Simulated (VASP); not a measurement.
# Ag in VASP: a series of runs

The runs below take Ag through electric field gradients, with PBEsol.

Program: VASP 6.6.1. These are calculated values, not measurements. Logs are shortened: lines on timing, memory, paths and dates and some standing lists are left out, and cuts for length are marked.

## 1. The cell of the first run

Symmetry: R-3m, No. 166, trigonal system. Conventional cell: a = 2.860 Å, b = 2.860 Å, c = 7.219 Å, α = 90.00°, β = 90.00°, γ = 120.00°. Within 3.8 Å of Ag (site symmetry -3m) lie 12 Ag at 2.86 to 2.92 Å.

## 2. Electric field gradients, PBEsol (equal xy, yz and zx shear strains of +2 %)

File INCAR:

```
SYSTEM = Ag
PREC = Accurate ; ENCUT = 400
EDIFF = 1E-8 ; ISMEAR = -1
SIGMA = 0.03 ; LREAL = .False.
LASPH = .True. ; NELM = 120
ALGO = Normal ; ISIF = 2
LWAVE = .False. ; LCHARG = .False.
GGA = PS ; LEFG = .True.
NBANDS = 12 ; GGA_COMPAT = .False.
```

File KPOINTS:

```
Automatic mesh
0
Gamma
  15 15 15
  0 0 0
```

File POSCAR:

```
Ag
1.0
    0.0408620000      2.0635310000      2.0635310000
    2.0635310000      0.0408620000      2.0635310000
    2.0635310000      2.0635310000      0.0408620000
Ag
1
Direct
    0.0000000000      0.0000000000      0.0000000000
```

Potentials or basis: VASP PAW PBE potentials, release 64 (Ag).

Command:

```sh
$ cat potpaw_PBE.64/Ag/POTCAR > POTCAR
$ mpirun -np 1 vasp_std > vasp.out
```

OUTCAR:

```text
SYSTEM = Ag
   PREC = Accurate
   ENCUT = 400
   EDIFF = 1E-8
   ISMEAR = -1
   LREAL = .False.
   LASPH = .True.
   NELM = 120
   ISIF = 2
   GGA = PS

 ion  position               nearest neighbor table
   1  0.000  0.000  0.000-

  LATTYP: Found a trigonal (rhomboedric) cell.
 ALAT       =     2.9185595898
 COS(alpha) =     0.5197000882

  Lattice vectors:

 A1 = (   0.0408620000,   2.0635310000,   2.0635310000)
 A2 = (   2.0635310000,   0.0408620000,   2.0635310000)
 A3 = (   2.0635310000,   2.0635310000,   0.0408620000)

Analysis of symmetry for initial positions (statically):
=====================================================================
 Subroutine PRICEL returns:
 Original cell was already a primitive cell.

 Routine SETGRP: Setting up the symmetry group for a
 trigonal (rhombohedral) supercell.

 Subroutine GETGRP returns: Found 12 space group operations
 (whereof 12 operations were pure point group operations)
 out of a pool of 12 trial point group operations.

The static configuration has the point symmetry D_3d.

Analysis of symmetry for dynamics (positions and initial velocities):
=====================================================================
 Subroutine PRICEL returns:
 Original cell was already a primitive cell.

 Routine SETGRP: Setting up the symmetry group for a
 trigonal (rhombohedral) supercell.

 Subroutine GETGRP returns: Found 12 space group operations
 (whereof 12 operations were pure point group operations)
 out of a pool of 12 trial point group operations.

The dynamic configuration has the point symmetry D_3d.

 Subroutine INISYM returns: Found 12 space group operations
 (whereof 12 operations are pure point group operations),
 and found     1 'primitive' translations

----------------------------------------------------------------------------------------

                                     Primitive cell

  volume of cell :      17.0518

  direct lattice vectors                    reciprocal lattice vectors
     0.040862000  2.063531000  2.063531000    -0.249621644  0.244774622  0.244774622
     2.063531000  0.040862000  2.063531000     0.244774622 -0.249621644  0.244774622
     2.063531000  2.063531000  0.040862000     0.244774622  0.244774622 -0.249621644

  length of vectors
     2.918559590  2.918559590  2.918559590     0.426778861  0.426778861  0.426778861

  position of ions in fractional coordinates (direct lattice)
     0.000000000  0.000000000  0.000000000

  ion indices of the primitive-cell ions
   primitive index   ion index
                 1           1

----------------------------------------------------------------------------------------

 KPOINTS: Automatic mesh

Automatic generation of k-mesh.
 Grid dimensions read from file:
 generate k-points for:   15   15   15

 Generating k-lattice:

  Cartesian coordinates                     Fractional coordinates (reciprocal lattice)
    -0.016641443  0.016318308  0.016318308     0.066666667  0.000000000  0.000000000
     0.016318308 -0.016641443  0.016318308     0.000000000  0.066666667  0.000000000
     0.016318308  0.016318308 -0.016641443     0.000000000  0.000000000  0.066666667

  Length of vectors
     0.028451924  0.028451924  0.028451924

  Shift w.r.t. Gamma in fractional coordinates (k-lattice)
     0.000000000  0.000000000  0.000000000

 Subroutine IBZKPT returns following result:
 ===========================================

 Found    344 irreducible k-points:

 Following reciprocal coordinates:
            Coordinates               Weight
  0.000000  0.000000  0.000000      1.000000
  0.066667  0.000000  0.000000      6.000000
  0.133333  0.000000 -0.000000      6.000000
  0.200000  0.000000  0.000000      6.000000
  0.266667  0.000000 -0.000000      6.000000
  0.333333 -0.000000  0.000000      6.000000
[... 16 lines left out ...]
  0.133333  0.133333  0.000000      6.000000
  0.200000  0.133333  0.000000     12.000000
 [... further k-points ...]
   k-points           NKPTS =    344   k-points in BZ     NKDIM =    344   number of bands    NBANDS=     12
   number of dos      NEDOS =    301   number of ions     NIONS =      1
   total plane-waves  NPLWV =   8000
   dimension x,y,z NGX =    20 NGY =   20 NGZ =   20
   dimension x,y,z NGXF=    40 NGYF=   40 NGZF=   40
   ions per type =               1
   NGX,Y,Z   is equivalent  to a cutoff of  11.39, 11.39, 11.39 a.u.
   NGXF,Y,Z  is equivalent  to a cutoff of  22.78, 22.78, 22.78 a.u.
 SYSTEM =  Ag
   PREC   = accura    normal or accurate (medium, high low for compatibility)
   ISTART =      0    job   : 0-new  1-cont  2-samecut
   ICHARG =      2    charge: 1-file 2-atom 10-const
   ISPIN  =      1    spin polarized calculation?
   LNONCOLLINEAR =      F non collinear calculations
   LSORBIT =      F    spin-orbit coupling
   LASPH  =      T    aspherical Exc in radial PAW
   ENCUT  =  400.0 eV  29.40 Ry    5.42 a.u.   4.76  4.76  4.76*2*pi/ulx,y,z
   NELM   =    120;   NELMIN=  2; NELMDL= -5     # of ELM steps
   EDIFF  = 0.1E-07   stopping-criterion for ELM
   LREAL  =      F    real-space projection
   EDIFFG = 0.1E-06   stopping-criterion for IOM
   NSW    =      0    number of steps for IOM
   IBRION =     -1    ionic relax: 0-MD 1-quasi-New 2-CG
   NFREE  =      0    steps in history (QN), initial steepest desc. (CG)
   ISIF   =      2    stress and relaxation
   ISYM   =      2    0-nonsym 1-usesym 2-fastsym
   POTIM  = 0.5000    time-step for ionic-motion
   TEBEG  =    0.0;   TEEND  =   0.0 temperature during run
   PSTRESS=    0.0 pullay stress
   NELECT =      11.0000    total number of electrons
   NUPDOWN=      -1.0000    fix difference up-down
   EMIN   =  10.00;   EMAX   =-10.00  energy-range for DOS
   EFERMI =   0.00;   METHOD = LEGACY
   ISMEAR =    -1;   SIGMA  =   0.03  broadening in eV -4-tet -1-fermi 0-gaus
   EFERMI_NEDOS =   21; number of points for ismear=-14 and -15
   IALGO  =     38    algorithm
   IMIX   =      4    mixing-type and parameters
     AMIX     =   0.40;   BMIX     =  1.00
     AMIX_MAG =   1.60;   BMIX_MAG =  1.00
  volume/ion in A,a.u.               =      17.05       115.07
  Fermi-wavevector in a.u.,A,eV,Ry     =   1.414542  2.673097 27.224302  2.000930
  Thomas-Fermi vector in A             =   2.536074
   LORBIT       =      0    0 simple, 1 ext, 2 COOP (PROOUT), +10 PAW based schemes
   GGA     = PS    functional components
   LHFCALC =     F    Hartree Fock is set to
   AEXX    =    0.0000 exact exchange contribution
   IVDW    =     0    specifies the selected vdW correction
   LEPSILON=     F    determine dielectric tensor
   LRPA    =     F    only Hartree local field effects (RPA)
 non-spin polarized calculation
  energy-cutoff  :      400.00
  volume of cell :       17.05
 maximum number of plane-waves:       325
   NGX =  9   NGY =  9   NGZ =  9

 number of electron      11.0000003 magnetization

 Free energy of the ion-electron system (eV)
  ---------------------------------------------------
  ext. energy  EPLUGINS =         0.00000000
  ---------------------------------------------------
  free energy    TOTEN  =        -3.30107839 eV

  energy without entropy =       -3.30001286  energy(sigma->0) =       -3.30054563

 E-fermi :   8.3106     XC(G=0): -12.4116

 val. band max:        8.2983912586   @ k =   0.4667   0.4667   0.2000
 cond. band min:       8.3132789779   @ k =  -0.3333  -0.4000   0.0667
 fundamental gap:      0.0148877192
 Fermi energy:         8.3106371717

 k-point     1 :       0.0000    0.0000    0.0000
  band No.  band energies     occupation
      1       0.3998      2.00000
      2       3.3300      2.00000
      3       3.5098      2.00000
      4       3.5098      2.00000
      5       4.5109      2.00000
      6       4.5109      2.00000
      7      24.1623      0.00000
      8      27.1640      0.00000
      9      28.1376      0.00000
     10      28.1376      0.00000
     11      32.4044      0.00000
     12      33.3331      0.00000

 k-point     2 :       0.0667    0.0000    0.0000
  band No.  band energies     occupation
      1       0.5413      2.00000
      2       3.3618      2.00000
      3       3.4812      2.00000
      4       3.5565      2.00000
      5       4.4927      2.00000
      6       4.4928      2.00000
      7      24.2207      0.00000
      8      26.6910      0.00000
      9      27.4827      0.00000
     10      28.1796      0.00000
     11      32.3561      0.00000
     12      33.2642      0.00000
[... 316 lines left out ...]
 k-point    24 :       0.2000    0.1333    0.0000
  band No.  band energies     occupation
      1       1.5438      2.00000
      2       3.0512      2.00000
      3       3.7677      2.00000
      4       3.8942      2.00000
      5       4.2566      2.00000
      6       4.6942      2.00000
      7      23.5674      0.00000
      8      24.4126      0.00000
      9      25.2076      0.00000
     10      26.9906      0.00000
     11      30.4135      0.00000
     12      33.3014      0.00000

 [... further k-points ...]

------------------------ aborting loop because EDIFF is reached ----------------------------------------

  FORCE on cell =-STRESS in cart. coord.  units (eV):
  Direction    XX          YY          ZZ          XY          YZ          ZX
  --------------------------------------------------------------------------------------
  -------------------------------------------------------------------------------------
  Total       -0.3304312     -0.3304312     -0.3304312     -0.0706304     -0.0706304     -0.0706304
  in kB      -31.0471841    -31.0471841    -31.0471841     -6.6364069     -6.6364069     -6.6364069
  external PRESSURE =     -31.0471841 kB  Pullay stress =       0.0000000 kB

 VOLUME and BASIS-vectors are now :
 -----------------------------------------------------------------------------
  energy-cutoff  :      400.00
  volume of cell :       17.05
      direct lattice vectors                 reciprocal lattice vectors
     0.040862000  2.063531000  2.063531000    -0.249621644  0.244774622  0.244774622
     2.063531000  0.040862000  2.063531000     0.244774622 -0.249621644  0.244774622
     2.063531000  2.063531000  0.040862000     0.244774622  0.244774622 -0.249621644

 POSITION                                       TOTAL-FORCE (eV/Angst)
 -----------------------------------------------------------------------------------
      0.00000      0.00000      0.00000        -0.000000      0.000000      0.000000
 -----------------------------------------------------------------------------------
    total drift:                                0.000000      0.000000      0.000000

  FREE ENERGIE OF THE ION-ELECTRON SYSTEM (eV)
  ---------------------------------------------------
  free  energy   TOTEN  =        -3.3010783882 eV

  energy  without entropy=       -3.3000128633  energy(sigma->0) =       -3.30054563

 Electric field gradients (V/A^2)
---------------------------------------------------------------------
 ion       V_xx      V_yy      V_zz      V_xy      V_xz      V_yz
---------------------------------------------------------------------
   1       0.000     0.000     0.000     1.194     1.194     1.194
---------------------------------------------------------------------

 Electric field gradients after diagonalization (V/A^2)
 (convention: |V_zz| > |V_xx| > |V_yy|)
----------------------------------------------------------------------
 ion       V_xx      V_yy      V_zz     asymmetry (V_yy - V_xx)/ V_zz
----------------------------------------------------------------------
   1      -1.194    -1.194     2.389       0.000
----------------------------------------------------------------------

           NMR quadrupolar parameters

 Cq : quadrupolar parameter    Cq=e*Q*V_zz/h
 eta: asymmetry parameters     (V_yy - V_xx)/ V_zz
 Q  : nuclear electric quadrupole moment in mb (millibarn)
----------------------------------------------------------------------
 ion       Cq(MHz)       eta       Q (mb)
----------------------------------------------------------------------
   1       0.006       0.000       1.000
----------------------------------------------------------------------
```

It took 71 s on 1 thread of Intel Xeon 8481C, shared host; peak memory 0.16 GiB.

What came out:

```
Free energy                             : -3.3011 eV
Pressure                                : -3.1 GPa
Band gap on the k mesh                  : zero (an odd number of electrons rules out a gap without spin polarisation)
Largest electric field gradient by atom : Ag +2.4 V/Å²
```

Electric field gradients, principal values (V/Å²):
```csv
atom,least,middle,greatest (by size)
1 Ag,-1.194,-1.194,2.389
```

Caveat: the cell differs from its parent crystal (equal xy, yz and zx shear strains of +2 %); the cell stands under tension; without QUAD_EFG the Cq values of the log hold for a quadrupole moment of 1 mb, not for the nuclei; the PAW data sets were made with another functional, which shifts forces and pressure a little.

## 3. Electric field gradients, PBEsol (equal xx and yy strain of -2 %)

File INCAR:

```
SYSTEM = Ag
  PREC = Accurate
  ENCUT = 400
  EDIFF = 1E-8
  ISMEAR = -1
  SIGMA = 0.03
  LREAL = .FALSE.
  LASPH = .TRUE.
  NELM = 120
  ALGO = Normal
  ISIF = 2
  LWAVE = .FALSE.
  LCHARG = .FALSE.
  GGA = PS
  LEFG = .TRUE.
  NBANDS = 12
  GGA_COMPAT = .FALSE.
```

File KPOINTS:

```
regular mesh
0
G
  15 15 15
  0 0 0
```

File POSCAR:

```
Ag
1.0
    0.0000000000      2.0022380000      2.0431000000
    2.0022380000      0.0000000000      2.0431000000
    2.0022380000      2.0022380000      0.0000000000
Ag
1
Direct
    0.0000000000      0.0000000000      0.0000000000
```

Potentials or basis: VASP PAW PBE potentials, release 64 (Ag).

Command:

```sh
$ cat potpaw_PBE.64/Ag/POTCAR > POTCAR
$ mpirun -np 1 vasp_std > vasp.out
```

OUTCAR:

```text
SYSTEM = Ag
   PREC = Accurate
   ENCUT = 400
   EDIFF = 1E-8
   ISMEAR = -1
   LREAL = .FALSE.
   LASPH = .TRUE.
   NELM = 120
   ISIF = 2
   GGA = PS

 ion  position               nearest neighbor table
   1  0.000  0.000  0.000-

  LATTYP: Found a body centered tetragonal cell.
 ALAT       =     2.8315921347
 C/A-ratio  =     1.4430750636

  Lattice vectors:

 A1 = (  -2.0022380000,   0.0000000000,   2.0431000000)
 A2 = (   2.0022380000,   0.0000000000,   2.0431000000)
 A3 = (   0.0000000000,   2.0022380000,  -2.0431000000)

Analysis of symmetry for initial positions (statically):
=====================================================================
 Subroutine PRICEL returns:
 Original cell was already a primitive cell.

 Routine SETGRP: Setting up the symmetry group for a
 body centered tetragonal supercell.

 Subroutine GETGRP returns: Found 16 space group operations
 (whereof 16 operations were pure point group operations)
 out of a pool of 16 trial point group operations.

The static configuration has the point symmetry D_4h.

Analysis of symmetry for dynamics (positions and initial velocities):
=====================================================================
 Subroutine PRICEL returns:
 Original cell was already a primitive cell.

 Routine SETGRP: Setting up the symmetry group for a
 body centered tetragonal supercell.

 Subroutine GETGRP returns: Found 16 space group operations
 (whereof 16 operations were pure point group operations)
 out of a pool of 16 trial point group operations.

The dynamic configuration has the point symmetry D_4h.

 Subroutine INISYM returns: Found 16 space group operations
[... 162 lines left out ...]
     12      34.9158      0.00000
[... 331 lines left out ...]
 k-point    24 :       0.2000    0.1333    0.0000
  band No.  band energies     occupation
      1       1.8170      2.00000
      2       3.3855      2.00000
      3       4.2668      2.00000
      4       4.3427      2.00000
      5       4.6811      2.00000
      6       5.2529      2.00000
      7      24.2585      0.00000
      8      25.7131      0.00000
      9      26.3482      0.00000
     10      27.6010      0.00000
     11      31.2889      0.00000
     12      34.5910      0.00000

 [... further k-points ...]

------------------------ aborting loop because EDIFF is reached ----------------------------------------

  FORCE on cell =-STRESS in cart. coord.  units (eV):
  Direction    XX          YY          ZZ          XY          YZ          ZX
  --------------------------------------------------------------------------------------
  -------------------------------------------------------------------------------------
  Total        0.1659842      0.1659842      0.1036324      0.0000000      0.0000000     -0.0000000
  in kB       16.2340251     16.2340251     10.1357342      0.0000000      0.0000000     -0.0000000
  external PRESSURE =      14.2012614 kB  Pullay stress =       0.0000000 kB

 VOLUME and BASIS-vectors are now :
 -----------------------------------------------------------------------------
  energy-cutoff  :      400.00
  volume of cell :       16.38
      direct lattice vectors                 reciprocal lattice vectors
     0.000000000  2.002238000  2.043100000    -0.249720563  0.249720563  0.244726151
     2.002238000  0.000000000  2.043100000     0.249720563 -0.249720563  0.244726151
     2.002238000  2.002238000  0.000000000     0.249720563  0.249720563 -0.244726151

 POSITION                                       TOTAL-FORCE (eV/Angst)
 -----------------------------------------------------------------------------------
      0.00000      0.00000      0.00000         0.000000      0.000000      0.000000
 -----------------------------------------------------------------------------------
    total drift:                                0.000000      0.000000      0.000000

  FREE ENERGIE OF THE ION-ELECTRON SYSTEM (eV)
  ---------------------------------------------------
  free  energy   TOTEN  =        -3.3047209160 eV

  energy  without entropy=       -3.3034327786  energy(sigma->0) =       -3.30407685

 Electric field gradients (V/A^2)
---------------------------------------------------------------------
 ion       V_xx      V_yy      V_zz      V_xy      V_xz      V_yz
---------------------------------------------------------------------
   1      -0.253    -0.253     0.506    -0.001     0.000     0.000
---------------------------------------------------------------------

 Electric field gradients after diagonalization (V/A^2)
 (convention: |V_zz| > |V_xx| > |V_yy|)
----------------------------------------------------------------------
 ion       V_xx      V_yy      V_zz     asymmetry (V_yy - V_xx)/ V_zz
----------------------------------------------------------------------
   1      -0.254    -0.252     0.506       0.004
----------------------------------------------------------------------

           NMR quadrupolar parameters

 Cq : quadrupolar parameter    Cq=e*Q*V_zz/h
 eta: asymmetry parameters     (V_yy - V_xx)/ V_zz
 Q  : nuclear electric quadrupole moment in mb (millibarn)
----------------------------------------------------------------------
 ion       Cq(MHz)       eta       Q (mb)
----------------------------------------------------------------------
   1       0.001       0.004       1.000
----------------------------------------------------------------------
```

It took 22 s on 1 thread of Intel Xeon 8481C, shared host; peak memory 0.15 GiB.

What came out:

* Free energy: -3.3047 eV
* Pressure: 1.4 GPa
* Band gap on the k mesh: zero (an odd number of electrons rules out a gap without spin polarisation)
* Largest electric field gradient by atom: Ag +0.5 V/Å²

Stress tensor (GPa, compression positive):
```
1.62 0.00 0.00
0.00 1.62 0.00
0.00 0.00 1.01
```

Electric field gradients, principal values (V/Å²):
| atom | least | middle | greatest (by size) |
| --- | --- | --- | --- |
| 1 Ag | -0.252 | -0.254 | 0.506 |

Caveat: the cell differs from its parent crystal (equal xx and yy strain of -2 %); without QUAD_EFG the Cq values of the log hold for a quadrupole moment of 1 mb, not for the nuclei; the PAW data sets were made with another functional, which shifts forces and pressure a little.

(Part 1 of 2 ends here.)

The gap in the log of VASP goes by the Fermi energy; the results here count the filled bands.